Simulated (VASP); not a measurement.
# Ba (P6/mmm) in VASP: a series of runs

Runs on Ba. Level: LDA. Tasks: single point.

Everything below comes from runs of VASP 6.6.1. Logs are shortened: lines on timing, memory, paths and dates and some standing lists are left out, and cuts for length are marked.

### 1 The cell of the first run

Symmetry: P6/mmm, No. 191, hexagonal system. Conventional cell: a = 7.088 Å, b = 7.088 Å, c = 3.961 Å, α = 90.00°, β = 90.00°, γ = 120.00°. Ba (site symmetry -6m2) has 5 Ba at 3.96 to 4.09 Å within 5.2 Å.

This isn't the form of Ba at room conditions, which is bcc.

### 2 Single point, LDA

The input, INCAR:

```
SYSTEM = Ba
ALGO = Normal
EDIFF = 1E-6
ENCUT = 500
GGA_COMPAT = .False.
ISIF = 2
ISMEAR = 0
LASPH = .True.
LCHARG = .False.
LREAL = .False.
LWAVE = .False.
NBANDS = 17
NELM = 120
PREC = Accurate
SIGMA = 0.15
```

The input, KPOINTS:

```
k-points
0
Gamma
  5 5 7
  0 0 0
```

The input, POSCAR:

```
Ba
1.0
    7.0881311417      0.0000000000      0.0000000000
   -3.5440655759      6.1385016349      0.0000000000
    0.0000000000      0.0000000000      3.9608388384
Ba
2
Direct
    0.3333333333      0.6666666667      0.5000000000
    0.6666666667      0.3333333333      0.5000000000
```

Potentials or basis: VASP PAW LDA potentials, release 64 (Ba_sv).

Run with:

```console
> cat potpaw_LDA.64/Ba_sv/POTCAR > POTCAR
> mpirun -np 1 vasp_std > vasp.out
```

OUTCAR:

```text
SYSTEM = Ba
   EDIFF = 1E-6
   ENCUT = 500
   ISIF = 2
   ISMEAR = 0
   LASPH = .True.
   LREAL = .False.
   NELM = 120
   PREC = Accurate

 ion  position               nearest neighbor table
   1  0.333  0.667  0.500-   2 4.09   2 4.09   2 4.09
   2  0.667  0.333  0.500-   1 4.09   1 4.09   1 4.09

  LATTYP: Found a hexagonal cell.
 ALAT       =     7.0881311417
 C/A-ratio  =     0.5587987523

  Lattice vectors:

 A1 = (   7.0881311417,   0.0000000000,   0.0000000000)
 A2 = (  -3.5440655759,   6.1385016349,   0.0000000000)
 A3 = (   0.0000000000,   0.0000000000,   3.9608388384)

Analysis of symmetry for initial positions (statically):
=====================================================================
 Subroutine PRICEL returns:
 Original cell was already a primitive cell.

 Routine SETGRP: Setting up the symmetry group for a
 hexagonal supercell.

 Subroutine GETGRP returns: Found 24 space group operations
 (whereof 24 operations were pure point group operations)
 out of a pool of 24 trial point group operations.

The static configuration has the point symmetry D_6h.

Analysis of symmetry for dynamics (positions and initial velocities):
=====================================================================
 Subroutine PRICEL returns:
 Original cell was already a primitive cell.

 Routine SETGRP: Setting up the symmetry group for a
 hexagonal supercell.

 Subroutine GETGRP returns: Found 24 space group operations
 (whereof 24 operations were pure point group operations)
 out of a pool of 24 trial point group operations.

The dynamic configuration has the point symmetry D_6h.

 Subroutine INISYM returns: Found 24 space group operations
 (whereof 24 operations are pure point group operations),
 and found     1 'primitive' translations

----------------------------------------------------------------------------------------

                                     Primitive cell

  volume of cell :     172.3381

  direct lattice vectors                    reciprocal lattice vectors
     7.088131142  0.000000000  0.000000000     0.141080911  0.081453102  0.000000000
    -3.544065576  6.138501635  0.000000000     0.000000000  0.162906204  0.000000000
     0.000000000  0.000000000  3.960838838     0.000000000  0.000000000  0.252471772

  length of vectors
     7.088131142  7.088131145  3.960838838     0.162906204  0.162906204  0.252471772

  position of ions in fractional coordinates (direct lattice)
     0.333333333  0.666666667  0.500000000
     0.666666667  0.333333333  0.500000000
[... 71 lines left out ...]
   NELM   =    120;   NELMIN=  2; NELMDL= -5     # of ELM steps
   EDIFF  = 0.1E-05   stopping-criterion for ELM
   LREAL  =      F    real-space projection
   EDIFFG = 0.1E-04   stopping-criterion for IOM
   NSW    =      0    number of steps for IOM
   IBRION =     -1    ionic relax: 0-MD 1-quasi-New 2-CG
   NFREE  =      0    steps in history (QN), initial steepest desc. (CG)
   ISIF   =      2    stress and relaxation
   ISYM   =      2    0-nonsym 1-usesym 2-fastsym
   POTIM  = 0.5000    time-step for ionic-motion
   TEBEG  =    0.0;   TEEND  =   0.0 temperature during run
   PSTRESS=    0.0 pullay stress
   NELECT =      20.0000    total number of electrons
   NUPDOWN=      -1.0000    fix difference up-down
   EMIN   =  10.00;   EMAX   =-10.00  energy-range for DOS
   EFERMI =   0.00;   METHOD = LEGACY
   ISMEAR =     0;   SIGMA  =   0.15  broadening in eV -4-tet -1-fermi 0-gaus
   EFERMI_NEDOS =   21; number of points for ismear=-14 and -15
   IALGO  =     38    algorithm
   IMIX   =      4    mixing-type and parameters
     AMIX     =   0.40;   BMIX     =  1.00
     AMIX_MAG =   1.60;   BMIX_MAG =  1.00
  volume/ion in A,a.u.               =      86.17       581.50
  Fermi-wavevector in a.u.,A,eV,Ry     =   0.798530  1.509002  8.675750  0.637650
  Thomas-Fermi vector in A             =   1.905458
   LORBIT       =      0    0 simple, 1 ext, 2 COOP (PROOUT), +10 PAW based schemes
   GGA     = CA    functional components
   LHFCALC =     F    Hartree Fock is set to
   AEXX    =    0.0000 exact exchange contribution
   IVDW    =     0    specifies the selected vdW correction
   LEPSILON=     F    determine dielectric tensor
   LRPA    =     F    only Hartree local field effects (RPA)
 non-spin polarized calculation
 Gauss-broadening in eV      SIGMA  =   0.15
  energy-cutoff  :      500.00
  volume of cell :      172.34
 maximum number of plane-waves:      4400
 NGX is ok and might be reduce to    54

 number of electron      19.9999998 magnetization

 Free energy of the ion-electron system (eV)
  ---------------------------------------------------
  ext. energy  EPLUGINS =         0.00000000
  ---------------------------------------------------
  free energy    TOTEN  =        -2.90172092 eV

  energy without entropy =       -2.83115273  energy(sigma->0) =       -2.86643683

 E-fermi :   0.2793     XC(G=0):  -6.4445

 val. band max:        0.2685994480   @ k =   0.4000   0.2000   0.4286
 cond. band min:       0.2948770837   @ k =   0.4000   0.2000   0.2857
 fundamental gap:      0.0262776356
 Fermi energy:         0.2792685433

 k-point     1 :       0.0000    0.0000    0.0000
  band No.  band energies     occupation
      1     -28.9635      2.00000
      2     -28.9036      2.00000
      3     -14.3448      2.00000
      4     -14.3448      2.00000
      5     -13.9882      2.00000
      6     -13.9882      2.00000
[... 377 lines left out ...]
      4     -14.3543      2.00000
      5     -14.2952      2.00000
      6     -14.1397      2.00000
[... 9 lines left out ...]
     16       2.5778      0.00000
     17       3.3239      0.00000

------------------------ aborting loop because EDIFF is reached ----------------------------------------

  FORCE on cell =-STRESS in cart. coord.  units (eV):
  Direction    XX          YY          ZZ          XY          YZ          ZX
  --------------------------------------------------------------------------------------
  -------------------------------------------------------------------------------------
  Total       -0.4209594     -0.4209594     -1.0055886      0.0000000     -0.0000000      0.0000000
  in kB       -3.9135373     -3.9135373     -9.3486662      0.0000000     -0.0000000      0.0000000
  external PRESSURE =      -5.7252469 kB  Pullay stress =       0.0000000 kB

 VOLUME and BASIS-vectors are now :
 -----------------------------------------------------------------------------
  energy-cutoff  :      500.00
  volume of cell :      172.34
      direct lattice vectors                 reciprocal lattice vectors
     7.088131142  0.000000000  0.000000000     0.141080911  0.081453102  0.000000000
    -3.544065576  6.138501635  0.000000000     0.000000000  0.162906204  0.000000000
     0.000000000  0.000000000  3.960838838     0.000000000  0.000000000  0.252471772

 POSITION                                       TOTAL-FORCE (eV/Angst)
 -----------------------------------------------------------------------------------
     -0.00000      4.09233      1.98042        -0.000000      0.000000      0.000000
      3.54407      2.04617      1.98042         0.000000     -0.000000      0.000000
 -----------------------------------------------------------------------------------
    total drift:                               -0.000000      0.000000     -0.000000

  FREE ENERGIE OF THE ION-ELECTRON SYSTEM (eV)
  ---------------------------------------------------
  free  energy   TOTEN  =        -2.9017209242 eV

  energy  without entropy=       -2.8311527320  energy(sigma->0) =       -2.86643683
```

OSZICAR:

```text
N       E                     dE             d eps       ncg     rms          rms(c)
DAV:   1     0.153846675487E+03    0.15385E+03   -0.77848E+03   680   0.896E+02
DAV:   2     0.997647807357E+01   -0.14387E+03   -0.14042E+03  1036   0.187E+02
DAV:   3    -0.240835041306E+01   -0.12385E+02   -0.12267E+02   883   0.590E+01
DAV:   4    -0.302742802524E+01   -0.61908E+00   -0.61666E+00  1113   0.888E+00
DAV:   5    -0.303370957510E+01   -0.62815E-02   -0.62800E-02   926   0.111E+00    0.247E+00
DAV:   6    -0.293089854425E+01    0.10281E+00   -0.13197E-01   920   0.115E+00    0.138E+00
DAV:   7    -0.290203616013E+01    0.28862E-01   -0.10812E-01   868   0.108E+00    0.261E-01
DAV:   8    -0.290162498848E+01    0.41117E-03   -0.52766E-03  1061   0.330E-01    0.410E-02
DAV:   9    -0.290165674614E+01   -0.31758E-04   -0.94342E-05   975   0.348E-02    0.373E-02
DAV:  10    -0.290172075924E+01   -0.64013E-04   -0.68220E-05   877   0.427E-02    0.169E-02
DAV:  11    -0.290171970913E+01    0.10501E-05   -0.47272E-06   837   0.107E-02    0.809E-03
DAV:  12    -0.290172091849E+01   -0.12094E-05   -0.28797E-06   691   0.110E-02    0.315E-03
DAV:  13    -0.290172092417E+01   -0.56816E-08   -0.17470E-07   589   0.281E-03
   1 F= -.29017209E+01 E0= -.28664368E+01  d E =-.705682E-01
```

stdout:

```text
POSCAR found type information on POSCAR Ba
 POSCAR found :  1 types and       2 ions
 scaLAPACK will be used
 LDA part: xc-table for (Slater(with rela. corr.)+CA(PZ))
 , standard interpolation
 POSCAR, INCAR and KPOINTS ok, starting setup
 FFT: planning ... GRIDC
 FFT: planning ... GRID_SOFT
 FFT: planning ... GRID
 WAVECAR not read
 entering main loop
```

It took 53 s on 1 thread of Intel Xeon 8481C, shared host; peak memory 0.24 GiB.

What came out:

| Quantity | Value |
| --- | --- |
| Free energy | -2.9017 eV |
| Pressure | -0.6 GPa |
| Band gap on the k mesh | zero (bands 10 and 11 overlap by 0.66 eV) |

Stress tensor (GPa, compression positive):
```
-0.39  0.00  0.00
 0.00 -0.39  0.00
 0.00  0.00 -0.93
```

Caveat: spin-orbit coupling is left out, which moves the levels of the heavy elements.

### 3 Single point, LDA

This run uses another cell than the first one, of 88.65 Å³/atom.

The input, INCAR:

```
PREC     = Accurate       # precision mode
ENCUT    = 500            # plane-wave cutoff, eV
EDIFF    = 1E-6           # SCF threshold, eV
ISMEAR   = 0              # smearing method
SIGMA    = 0.15           # smearing width, eV
LREAL    = F              # projectors in reciprocal space
LASPH    = T              # aspherical terms in the spheres
NELM     = 120            # most SCF steps
ALGO     = Normal         # electronic algorithm
ISIF     = 2              # what is computed and relaxed
LWAVE    = F              # write WAVECAR
LCHARG   = F              # write CHGCAR
GGA      = CA             # functional
NBANDS   = 17             # bands
GGA_COMPAT= F
```

The input, KPOINTS:

```
regular mesh
0
Gamma
  5 5 7
```

The input, POSCAR:

```
Ba
1.0
    7.1556412157      0.0000000000      0.0000000000
   -3.5778206130      6.1969670740      0.0000000000
    0.0000000000      0.0000000000      3.9985633835
Ba
2
Direct
    0.3333333333      0.6666666667      0.5000000000
    0.6666666667      0.3333333333      0.5000000000
```

Potentials or basis: VASP PAW LDA potentials, release 64 (Ba_sv).

Run with:

```console
> cat potpaw_LDA.64/Ba_sv/POTCAR > POTCAR
> mpirun -np 1 vasp_std > vasp.out
```

OUTCAR:

```text
PREC = Accurate
   ENCUT = 500
   EDIFF = 1E-6
   ISMEAR = 0
   LREAL = F
   LASPH = T
   NELM = 120
   ISIF = 2
   GGA = CA

 ion  position               nearest neighbor table
   1  0.333  0.667  0.500-   2 4.13   2 4.13   2 4.13
   2  0.667  0.333  0.500-   1 4.13   1 4.13   1 4.13

  LATTYP: Found a hexagonal cell.
 ALAT       =     7.1556412157
 C/A-ratio  =     0.5587987523

  Lattice vectors:

 A1 = (   7.1556412157,   0.0000000000,   0.0000000000)
 A2 = (  -3.5778206130,   6.1969670740,   0.0000000000)
 A3 = (   0.0000000000,   0.0000000000,   3.9985633835)

Analysis of symmetry for initial positions (statically):
=====================================================================
 Subroutine PRICEL returns:
 Original cell was already a primitive cell.

 Routine SETGRP: Setting up the symmetry group for a
 hexagonal supercell.

 Subroutine GETGRP returns: Found 24 space group operations
 (whereof 24 operations were pure point group operations)
[... 154 lines left out ...]
  ext. energy  EPLUGINS =         0.00000000
  ---------------------------------------------------
  free energy    TOTEN  =        -2.88320718 eV

  energy without entropy =       -2.81051915  energy(sigma->0) =       -2.84686316

 E-fermi :   0.2181     XC(G=0):  -6.3615

 val. band max:        0.2151080528   @ k =   0.4000   0.2000   0.4286
 cond. band min:       0.2254827182   @ k =   0.4000   0.2000   0.2857
 fundamental gap:      0.0103746655
 Fermi energy:         0.2180772073

 k-point     1 :       0.0000    0.0000    0.0000
  band No.  band energies     occupation
      1     -29.0578      2.00000
      2     -29.0045      2.00000
      3     -14.4233      2.00000
      4     -14.4233      2.00000
      5     -14.0949      2.00000
      6     -14.0949      2.00000
[... 377 lines left out ...]
      4     -14.4262      2.00000
      5     -14.3783      2.00000
      6     -14.2349      2.00000
[... 9 lines left out ...]
     16       2.4496      0.00000
     17       3.2127      0.00000

------------------------ aborting loop because EDIFF is reached ----------------------------------------

  FORCE on cell =-STRESS in cart. coord.  units (eV):
  Direction    XX          YY          ZZ          XY          YZ          ZX
  --------------------------------------------------------------------------------------
  -------------------------------------------------------------------------------------
  Total       -0.4749141     -0.4749141     -1.1051414      0.0000000      0.0000000      0.0000000
  in kB       -4.2913498     -4.2913498     -9.9861179      0.0000000      0.0000000      0.0000000
  external PRESSURE =      -6.1896058 kB  Pullay stress =       0.0000000 kB

 VOLUME and BASIS-vectors are now :
 -----------------------------------------------------------------------------
  energy-cutoff  :      500.00
  volume of cell :      177.31
      direct lattice vectors                 reciprocal lattice vectors
     7.155641216  0.000000000  0.000000000     0.139749880  0.080684631  0.000000000
    -3.577820613  6.196967074  0.000000000     0.000000000  0.161369261  0.000000000
     0.000000000  0.000000000  3.998563384     0.000000000  0.000000000  0.250089821

 POSITION                                       TOTAL-FORCE (eV/Angst)
 -----------------------------------------------------------------------------------
     -0.00000      4.13131      1.99928        -0.000000     -0.000000      0.000000
      3.57782      2.06566      1.99928         0.000000      0.000000     -0.000000
 -----------------------------------------------------------------------------------
    total drift:                               -0.000000      0.000000     -0.000000

  FREE ENERGIE OF THE ION-ELECTRON SYSTEM (eV)
  ---------------------------------------------------
  free  energy   TOTEN  =        -2.8832071781 eV

  energy  without entropy=       -2.8105191488  energy(sigma->0) =       -2.84686316
```

OSZICAR:

```text
N       E                     dE             d eps       ncg     rms          rms(c)
DAV:   1     0.158858772048E+03    0.15886E+03   -0.76517E+03   680   0.887E+02
DAV:   2     0.949070633833E+01   -0.14937E+03   -0.14606E+03  1059   0.187E+02
DAV:   3    -0.255959339838E+01   -0.12050E+02   -0.11983E+02   890   0.596E+01
DAV:   4    -0.300555171174E+01   -0.44596E+00   -0.44514E+00  1105   0.799E+00
DAV:   5    -0.301014818847E+01   -0.45965E-02   -0.45935E-02   950   0.894E-01    0.240E+00
DAV:   6    -0.291161928241E+01    0.98529E-01   -0.12495E-01   892   0.111E+00    0.135E+00
DAV:   7    -0.288348486934E+01    0.28134E-01   -0.10582E-01   892   0.107E+00    0.247E-01
DAV:   8    -0.288309744906E+01    0.38742E-03   -0.48913E-03  1037   0.316E-01    0.411E-02
DAV:   9    -0.288313039572E+01   -0.32947E-04   -0.10212E-04   991   0.348E-02    0.374E-02
DAV:  10    -0.288320722788E+01   -0.76832E-04   -0.72586E-05   854   0.428E-02    0.209E-02
DAV:  11    -0.288320575361E+01    0.14743E-05   -0.82744E-06   901   0.135E-02    0.955E-03
DAV:  12    -0.288320717375E+01   -0.14201E-05   -0.40456E-06   822   0.127E-02    0.444E-03
DAV:  13    -0.288320717812E+01   -0.43701E-08   -0.18524E-07   633   0.315E-03
   1 F= -.28832072E+01 E0= -.28468632E+01  d E =-.726880E-01
```

Wall time 1.7 min (1 thread of Intel Xeon (Emerald Rapids), shared host); peak memory 0.24 GiB.

Results:

```
Free energy            : -2.8832 eV
Pressure               : -0.6 GPa
Band gap on the k mesh : zero (bands 10 and 11 overlap by 0.63 eV)
```

Stress tensor (GPa, compression positive):
```
-0.43  0.00  0.00
 0.00 -0.43  0.00
 0.00  0.00 -1.00
```

Levels at points of the mesh, in eV from the Fermi level:
```
           k point  band 7  band 8  band 9  band 10  band 11  band 12  band 13  band 14
(0.00, 0.00, 0.00)  -14.09  -14.03   -2.22     0.09     0.16     0.71     0.71     0.89
```

Caveat: spin-orbit coupling is left out, which moves the levels of the heavy elements.

The gap in the log of VASP goes by the Fermi energy; the results here count the filled bands.